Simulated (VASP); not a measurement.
# BiSbS4: single point with PBE

BiSbS4:

```
Sb Bi S
1.0
    -3.19925    3.19925    4.90181
     3.19925   -3.19925    4.90181
     3.19925    3.19925   -4.90181
Sb Bi S
1 1 4
Direct
  0.00000 0.00000 0.00000
  0.25000 0.75000 0.50000
  0.06891 0.11136 0.44004
  0.67132 0.62887 0.55996
  0.37113 0.93109 0.04245
  0.88864 0.32868 0.95755
```

```
Program             : VASP 6.6.1
Task                : single point
Functional          : PBE
Potentials or basis : VASP PAW PBE potentials, release 64 (Sb, Bi_d, S)
Cutoff              : 500 eV
k mesh              : 4 × 4 × 4
Occupations         : gaussian, width 0.1 eV
Spin                : no spin polarisation
```

```
Pressure               : 0.3 GPa
Largest force          : 0.051 eV/Å
Band gap on the k mesh : 1.40 eV (least direct gap 1.75 eV)
```

Forces in eV/Å, atoms in the order of the input:
```
Sb   0.000  0.000  0.000
Bi   0.000  0.000  0.000
S    0.012 -0.033  0.037
S   -0.012  0.033  0.037
S    0.033  0.012 -0.037
S   -0.033 -0.012 -0.037
```

Stress tensor (GPa, compression positive):
```
0.35 0.00 0.00
0.00 0.35 0.00
0.00 0.00 0.19
```

Levels at points of the mesh, in eV from the valence-band top:
| k point | band 18 | band 19 | band 20 | band 21 | band 22 | band 23 | band 24 | band 25 | band 26 | band 27 |
| --- | --- | --- | --- | --- | --- | --- | --- | --- | --- | --- |
| (0.00, 0.00, 0.00) | -1.47 | -0.83 | -0.83 | -0.58 | -0.39 | 1.93 | 1.96 | 3.21 | 3.21 | 4.15 |
| (0.50, 0.00, 0.00) | -1.25 | -1.16 | -0.91 | -0.63 | -0.11 | 1.85 | 2.27 | 2.71 | 3.31 | 4.12 |
| (0.50, 0.50, 0.00) | -1.22 | -0.99 | -0.86 | -0.66 | -0.29 | 1.76 | 2.04 | 2.99 | 3.65 | 3.94 |
| (0.50, 0.50, 0.50) | -1.77 | -1.73 | -0.75 | -0.75 | -0.54 | 1.40 | 2.25 | 2.25 | 2.57 | 4.09 |

It took 93 s on 1 thread of Intel(R) Xeon(R) Processor (Emerald Rapids) (shared host), peak memory 0.38 GiB.

Caveat: spin-orbit coupling is left out, which moves the levels of the heavy elements. A k mesh can miss the band edges.
